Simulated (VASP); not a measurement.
Crystal: Co.

```
CELL_PARAMETERS angstrom
0.00000 2.31372 2.31372
2.31372 0.00000 2.31372
2.31372 2.31372 0.00000
ATOMIC_POSITIONS crystal
Co 0.50000 0.50000 0.50000
Co 0.75000 0.75000 0.75000
```

This isn't the form of Co at room conditions, which is hcp.

| Property | Result |
| --- | --- |
| Program | VASP 6.6.1 |
| Task | relaxation of cell and atoms |
| Functional | PBE |
| Potentials or basis | VASP PAW PBE potentials, release 64 (Co_sv) |
| Cutoff | 690 eV |
| k mesh | 6 × 6 × 6 |
| Occupations | gaussian, width 0.1 eV |
| Spin | no spin polarisation |

At the start: pressure 36.1 GPa; volume 12.39 Å³/atom.

Task: Where does the relaxation end?

Result: Over 4 steps the energy falls by 217.8 meV/atom and the volume is 14.65 Å³/atom (+18.3 %); space group Fd-3m (No. 227, to 0.1 Å) before and after.

Step by step:
```
step  energy change (eV)  largest force (eV/Å)  pressure (GPa)  volume (Å³)
   1              0.0000                0.0000           36.08        24.77
   2              0.0684                0.0000          -18.79        36.18
   3             -0.4349                0.0000           -1.01        29.46
   4             -0.4355                0.0000           -0.19        29.30
```

Final structure:
```
Co
1.0
     0.00000    2.44688    2.44688
     2.44688    0.00000    2.44688
     2.44688    2.44688    0.00000
Co
2
Direct
  0.50000 0.50000 0.50000
  0.75000 0.75000 0.75000
```

Caveat: the k points lie up to 0.37 Å⁻¹ apart in the final cell, too coarse for converged energies and pressures of a metal; the volume moved by over 15 % at a fixed basis, so the end points are rough; the run has no spin polarisation.

Timing: the PBE cell relaxation behind this (2 atoms in its input) took 58 s of wall time on one MPI rank of Intel Xeon Platinum 8488C (Sapphire Rapids). The command was `mpirun -np 1 vasp_std > vasp.out`. The host was shared, so the time is rough.
